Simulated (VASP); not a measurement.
# HIO (P1) in VASP: single point with r2SCAN

Aim: the single point of HIO with r2SCAN.

Program: VASP 6.6.1. These are calculated values, not measurements. Logs are shortened: lines on timing, memory, paths and dates and some standing lists are left out, and cuts for length are marked.

**1. The cell of the first run**

The typed cell holds 6 atoms: a = 3.604 Å, b = 3.586 Å, c = 8.256 Å, α = 91.23°, β = 89.03°, γ = 89.72°.

**2. Single point, r2SCAN**

POSCAR

```
HIO
1.0
    3.6036401700      0.0089252600      0.0304599100
    0.0089252600      3.5859753700     -0.0386244400
    0.0698964600     -0.0886312100      8.2548242000
I H O
2 2 2
Direct
    0.2120970000      0.2063740000      0.6355400000
    0.7571920000      0.7251230000      0.3337300000
    0.2597180000      0.2871320000      0.2372780000
    0.7961090000      0.7352360000      0.7829070000
    0.7923330000      0.2677870000      0.9730870000
    0.2832950000      0.7330270000      0.0076960000
```

INCAR.step1

```
SYSTEM = HIO
ALGO = Normal ; EDIFF = 1E-5
ENCUT = 660 ; GGA = PE
GGA_COMPAT = .False. ; ISMEAR = -1
LASPH = .True. ; LCHARG = .False.
LREAL = .False. ; LWAVE = .True.
NBANDS = 23 ; NELM = 120
PREC = Accurate ; SIGMA = 0.1
```

INCAR.step2

```
SYSTEM = HIO
ALGO = Normal ; EDIFF = 1E-6
ENCUT = 660 ; GGA_COMPAT = .False.
ISIF = 2 ; ISMEAR = -1
ISTART = 1 ; LASPH = .True.
LCHARG = .False. ; LMIXTAU = .True.
LREAL = .False. ; LWAVE = .False.
METAGGA = R2SCAN ; NBANDS = 23
NELM = 120 ; PREC = Accurate
SIGMA = 0.1
```

KPOINTS

```
Automatic mesh
0
Gamma
  5 5 2
  0.5 0 0.5
```

Potentials or basis: VASP PAW PBE potentials, release 64 (I, H, O).

Started as:

```console
$ cat potpaw_PBE.64/I/POTCAR potpaw_PBE.64/H/POTCAR potpaw_PBE.64/O/POTCAR > POTCAR
$ cp INCAR.step1 INCAR
$ mpirun -np 1 vasp_std > vasp.out
$ cp INCAR.step2 INCAR
$ mpirun -np 1 vasp_std > vasp.out
```

OUTCAR:

```text
SYSTEM = HIO
   EDIFF = 1E-6
   ENCUT = 660
   ISIF = 2
   ISMEAR = -1
   ISTART = 1
   LASPH = .True.
   LREAL = .False.
   METAGGA = R2SCAN
   NELM = 120
   PREC = Accurate

 ion  position               nearest neighbor table
   1  0.212  0.206  0.636-   2 3.44   2 3.56   2 3.56
   2  0.757  0.725  0.334-   1 3.44   1 3.56   1 3.56
   3  0.260  0.287  0.237-
   4  0.796  0.735  0.783-
   5  0.792  0.268  0.973-
   6  0.283  0.733  0.008-

  LATTYP: Found a triclinic cell.
 ALAT       =     3.5861944819
 B/A-ratio  =     1.4211359698
 C/A-ratio  =     2.3020491322
 COS(alpha) =     0.0031732271
 COS(beta)  =     0.0214834746
 COS(gamma) =     0.7071090051

  Lattice vectors:

 A1 = (   0.0089252600,   3.5859753700,  -0.0386244400)
 A2 = (   3.6125654300,   3.5949006300,  -0.0081645300)
 A3 = (  -0.0698964600,   0.0886312100,  -8.2548242000)

Analysis of symmetry for initial positions (statically):
=====================================================================
 Subroutine PRICEL returns:
 Original cell was already a primitive cell.

 Routine SETGRP: Setting up the symmetry group for a
 triclinic supercell.

 Subroutine GETGRP returns: Found  1 space group operations
 (whereof  1 operations were pure point group operations)
 out of a pool of  2 trial point group operations.

The static configuration has the point symmetry C_1 .

Analysis of symmetry for dynamics (positions and initial velocities):
=====================================================================
 Subroutine PRICEL returns:
 Original cell was already a primitive cell.

 Routine SETGRP: Setting up the symmetry group for a
 triclinic supercell.

 Subroutine GETGRP returns: Found  1 space group operations
 (whereof  1 operations were pure point group operations)
 out of a pool of  2 trial point group operations.

The dynamic configuration has the point symmetry C_1 .

 Subroutine INISYM returns: Found  1 space group operations
 (whereof  1 operations are pure point group operations),
 and found     1 'primitive' translations

----------------------------------------------------------------------------------------

                                     Primitive cell

  volume of cell :     106.6528

  direct lattice vectors                    reciprocal lattice vectors
     3.603640170  0.008925260  0.030459910     0.277518885 -0.000716119 -0.002357538
     0.008925260  3.585975370 -0.038624440    -0.000716119  0.278898259  0.003000566
     0.069896460 -0.088631210  8.254824200    -0.001027382  0.001307611  0.121164023

  length of vectors
     3.603779952  3.586194482  8.255595895     0.277529822  0.278915319  0.121175434

  position of ions in fractional coordinates (direct lattice)
     0.212097000  0.206374000  0.635540000
     0.757192000  0.725123000  0.333730000
     0.259718000  0.287132000  0.237278000
     0.796109000  0.735236000  0.782907000
     0.792333000  0.267787000  0.973087000
     0.283295000  0.733027000  0.007696000

  ion indices of the primitive-cell ions
   primitive index   ion index
                 1           1
                 2           2
                 3           3
                 4           4
                 5           5
                 6           6

----------------------------------------------------------------------------------------

 KPOINTS: Automatic mesh

Automatic generation of k-mesh.
 Grid dimensions read from file:
 generate k-points for:    5    5    2

 Generating k-lattice:

  Cartesian coordinates                     Fractional coordinates (reciprocal lattice)
     0.055503777 -0.000143224 -0.000471508     0.200000000 -0.000000000  0.000000000
    -0.000143224  0.055779652  0.000600113    -0.000000000  0.200000000  0.000000000
    -0.000513691  0.000653806  0.060582011    -0.000000000  0.000000000  0.500000000

  Length of vectors
     0.055505964  0.055783064  0.060587717

  Shift w.r.t. Gamma in fractional coordinates (k-lattice)
     0.500000000  0.000000000  0.500000000

 Subroutine IBZKPT returns following result:
 ===========================================

 Found     25 irreducible k-points:

 Following reciprocal coordinates:
            Coordinates               Weight
  0.100000  0.000000  0.250000      2.000000
  0.300000 -0.000000  0.250000      2.000000
  0.500000 -0.000000  0.250000      2.000000
 -0.300000 -0.000000  0.250000      2.000000
 -0.100000 -0.000000  0.250000      2.000000
  0.100000  0.200000  0.250000      2.000000
[... 16 lines left out ...]
  0.500000 -0.200000  0.250000      2.000000
 -0.300000 -0.200000  0.250000      2.000000
   k-points           NKPTS =     25   k-points in BZ     NKDIM =     25   number of bands    NBANDS=     23
   number of dos      NEDOS =    301   number of ions     NIONS =      6
   total plane-waves  NPLWV =  63000
   dimension x,y,z NGX =    30 NGY =   30 NGZ =   70
   dimension x,y,z NGXF=    60 NGYF=   60 NGZF=  140
   ions per type =               2   2   2
   NGX,Y,Z   is equivalent  to a cutoff of  13.84, 13.91, 14.10 a.u.
   NGXF,Y,Z  is equivalent  to a cutoff of  27.68, 27.81, 28.19 a.u.
 SYSTEM =  HIO
   PREC   = accura    normal or accurate (medium, high low for compatibility)
   ISTART =      1    job   : 0-new  1-cont  2-samecut
   ICHARG =      0    charge: 1-file 2-atom 10-const
   ISPIN  =      1    spin polarized calculation?
   LNONCOLLINEAR =      F non collinear calculations
   LSORBIT =      F    spin-orbit coupling
   LASPH  =      T    aspherical Exc in radial PAW
   ENCUT  =  660.0 eV  48.51 Ry    6.96 a.u.   7.55  7.51 17.29*2*pi/ulx,y,z
   NELM   =    120;   NELMIN=  2; NELMDL=  0     # of ELM steps
   EDIFF  = 0.1E-05   stopping-criterion for ELM
   LREAL  =      F    real-space projection
   EDIFFG = 0.1E-04   stopping-criterion for IOM
   NSW    =      0    number of steps for IOM
   IBRION =     -1    ionic relax: 0-MD 1-quasi-New 2-CG
   NFREE  =      0    steps in history (QN), initial steepest desc. (CG)
   ISIF   =      2    stress and relaxation
   ISYM   =      2    0-nonsym 1-usesym 2-fastsym
   POTIM  = 0.5000    time-step for ionic-motion
   TEBEG  =    0.0;   TEEND  =   0.0 temperature during run
   PSTRESS=    0.0 pullay stress
   NELECT =      28.0000    total number of electrons
   NUPDOWN=      -1.0000    fix difference up-down
   EMIN   =  10.00;   EMAX   =-10.00  energy-range for DOS
   EFERMI =   0.00;   METHOD = LEGACY
   ISMEAR =    -1;   SIGMA  =   0.10  broadening in eV -4-tet -1-fermi 0-gaus
   EFERMI_NEDOS =   21; number of points for ismear=-14 and -15
   IALGO  =     38    algorithm
   IMIX   =      4    mixing-type and parameters
     AMIX     =   0.40;   BMIX     =  1.00
     AMIX_MAG =   1.60;   BMIX_MAG =  1.00
  volume/ion in A,a.u.               =      17.78       119.95
  Fermi-wavevector in a.u.,A,eV,Ry     =   1.048263  1.980929 14.950820  1.098854
  Thomas-Fermi vector in A             =   2.183177
   LORBIT       =      0    0 simple, 1 ext, 2 COOP (PROOUT), +10 PAW based schemes
   METAGGA = R2SCAN    functional components
   LHFCALC =     F    Hartree Fock is set to
   AEXX    =    0.0000 exact exchange contribution
   IVDW    =     0    specifies the selected vdW correction
   LEPSILON=     F    determine dielectric tensor
   LRPA    =     F    only Hartree local field effects (RPA)
 non-spin polarized calculation
  energy-cutoff  :      660.00
  volume of cell :      106.65
 maximum number of plane-waves:      4133
   NGX = 15   NGY = 15   NGZ = 35

 number of electron      28.0000002 magnetization

 Free energy of the ion-electron system (eV)
  ---------------------------------------------------
  ext. energy  EPLUGINS =         0.00000000
  ---------------------------------------------------
  free energy    TOTEN  =       -57.20917792 eV

  energy without entropy =      -56.98188256  energy(sigma->0) =      -57.09553024

 E-fermi :   2.0637     XC(G=0):  -9.5958

 val. band max:        2.0623653971   @ k =   0.5000  -0.0000   0.2500
 cond. band min:       2.0765093727   @ k =  -0.1000   0.2000   0.2500
 fundamental gap:      0.0141439756
 Fermi energy:         2.0637405606

 k-point     1 :       0.1000    0.0000    0.2500
  band No.  band energies     occupation
      1     -15.5009      2.00000
      2     -14.0154      2.00000
      3     -12.0367      2.00000
      4     -10.7420      2.00000
      5      -2.2036      2.00000
      6      -1.0866      2.00000
[... 15 lines left out ...]
     22      12.7421      0.00000
     23      13.0078      0.00000

 k-point     2 :       0.3000   -0.0000    0.2500
  band No.  band energies     occupation
      1     -15.2223      2.00000
      2     -14.2975      2.00000
      3     -11.4809      2.00000
      4     -10.5441      2.00000
      5      -2.9079      2.00000
      6      -1.8139      2.00000
[... 15 lines left out ...]
     22      12.4993      0.00000
     23      12.9682      0.00000

 k-point     3 :       0.5000   -0.0000    0.2500
  band No.  band energies     occupation
      1     -14.8111      2.00000
      2     -14.7120      2.00000
      3     -10.8565      2.00000
      4     -10.6368      2.00000
      5      -3.6298      2.00000
      6      -3.0116      2.00000
[... 15 lines left out ...]
     22      11.8361      0.00000
     23      11.9678      0.00000
[... 495 lines left out ...]
 k-point    23 :       0.5000   -0.2000    0.2500
  band No.  band energies     occupation
      1     -14.7770      2.00000
      2     -14.6915      2.00000
      3     -10.6248      2.00000
      4     -10.4275      2.00000
      5      -3.2499      2.00000
      6      -2.7109      2.00000
[... 15 lines left out ...]
     22      11.9998      0.00000
     23      12.6667      0.00000

 k-point    24 :      -0.3000   -0.2000    0.2500
  band No.  band energies     occupation
      1     -15.1283      2.00000
      2     -14.3546      2.00000
      3     -11.2045      2.00000
      4     -10.3757      2.00000
      5      -2.5332      2.00000
      6      -1.7529      2.00000
[... 15 lines left out ...]
     22      12.0362      0.00000
     23      12.5326      0.00000

 [... further k-points ...]

------------------------ aborting loop because EDIFF is reached ----------------------------------------

  FORCE on cell =-STRESS in cart. coord.  units (eV):
  Direction    XX          YY          ZZ          XY          YZ          ZX
  --------------------------------------------------------------------------------------
  -------------------------------------------------------------------------------------
  Total       -5.4628221     -8.0057460     -3.8053045     -0.2330842      0.0088385      0.9280809
  in kB      -82.0644909   -120.2652134    -57.1646620     -3.5014755      0.1327758     13.9419677
  external PRESSURE =     -86.4981221 kB  Pullay stress =       0.0000000 kB

 VOLUME and BASIS-vectors are now :
 -----------------------------------------------------------------------------
  energy-cutoff  :      660.00
  volume of cell :      106.65
      direct lattice vectors                 reciprocal lattice vectors
     3.603640170  0.008925260  0.030459910     0.277518885 -0.000716119 -0.002357538
     0.008925260  3.585975370 -0.038624440    -0.000716119  0.278898259  0.003000566
     0.069896460 -0.088631210  8.254824200    -0.001027382  0.001307611  0.121164023

 POSITION                                       TOTAL-FORCE (eV/Angst)
 -----------------------------------------------------------------------------------
      0.81059      0.68562      5.24476        -0.710963     -0.335673      1.115506
      2.75845      2.57745      2.74994        -0.030180     -0.838944     -1.182809
      0.95508      1.01094      1.95551        -0.025666      0.847199      0.204191
      2.93017      2.57425      6.45861         0.653041      0.050655      0.394963
      2.92569      0.88110      8.04645         0.054531      0.766350     -0.239582
      1.02797      2.63046      0.04385         0.059237     -0.489587     -0.292269
 -----------------------------------------------------------------------------------
    total drift:                                0.000058     -0.000062     -0.000752

  FREE ENERGIE OF THE ION-ELECTRON SYSTEM (eV)
  ---------------------------------------------------
  free  energy   TOTEN  =       -57.2091779245 eV

  energy  without entropy=      -56.9818825576  energy(sigma->0) =      -57.09553024
```

Run time: 10 min. Hardware: 1 thread of Intel Xeon 8259CL, shared host; peak memory 0.3 GiB.

Results:

```yaml
Free_energy: -57.2092 eV
Pressure: -8.6 GPa
Largest_force: 1.450 eV/Å
Band_gap_on_the_k_mesh: zero (bands 14 and 15 overlap by 0.50 eV)
```

Forces on the atoms (eV/Å):
```
I   -0.711 -0.336  1.116
I   -0.030 -0.839 -1.183
H   -0.026  0.847  0.204
H    0.653  0.051  0.395
O    0.055  0.766 -0.240
O    0.059 -0.490 -0.292
```

Caveat: the k points lie up to 0.38 Å⁻¹ apart, too coarse for converged energies and pressures of a metal; the PAW data sets were made with another functional, which shifts forces and pressure a little; spin-orbit coupling is left out, which moves the levels of the heavy elements.
